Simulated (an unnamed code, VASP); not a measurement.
**Two plane-wave programs on Ge2PdF6**

```xyz
9
Lattice="0.0000 3.6922 3.6922 3.6922 0.0000 3.6922 3.6922 3.6922 0.0000" Properties=species:S:1:pos:R:3 pbc="T T T"
Ge    5.5384    5.5384    5.5384
Ge    1.8461    1.8461    1.8461
Pd    0.0000    0.0000    0.0000
F     0.0000    1.8461    1.8461
F     3.6922    1.8461    1.8461
F     1.8461    0.0000    1.8461
F     1.8461    3.6922    1.8461
F     1.8461    1.8461    0.0000
F     1.8461    1.8461    3.6922
```

Change from the starting cell: ordered vacancies on the A sites of perovskite (Fm-3m, No. 225).

Alike in both runs: task relaxation of cell and atoms; functional PBE; k mesh 4 × 4 × 4; occupations gaussian, width 0.1 eV; no spin polarisation.

|  | VASP | unnamed code |
| --- | --- | --- |
| version | VASP 6.6.1 | unnamed code |
| potentials or method | VASP PAW PBE potentials, release 64 (Ge_d, Pd, F), cutoff 600 eV | scalar-relativistic, plane waves, PAW |
| valence electrons in the cell | 80 | 88 |

|  | VASP | unnamed code | unnamed code less VASP |
| --- | --- | --- | --- |
| gap on the k mesh at the Fermi level, each at its own relaxed structure (eV) | none | none | - |
| relaxed volume (Å³/atom) | 15.56 | 15.71 | +0.141 |
| relaxed cell length with the largest relative difference (Å) | 5.830 | 5.847 | +0.0175 |

A gap of «none» marks a metal or a gap that the smearing closes. VASP's potentials hold 80 valence electrons a cell and the unnamed code's 88, so a difference there can come from the potentials and not from the codes.

The k mesh is coarse, so the values compare programs but aren't converged. Noted on VASP's run: the volume moved by over 15 %.

Time and hardware:

- unnamed code: 32 s of wall time on 1 thread of an Arm Neoverse V2, started by `dft run input.yaml --threads 1 --pin off --max-ram 2048MiB --backend cpu --events-out ev --progress --plain --runs-dir out`.

Each run was timed once on a host shared with other jobs, which can slow it. The unnamed code's time covers its whole relaxation, of 10 steps. The unnamed code was a development build. These times show the scale of the cost.
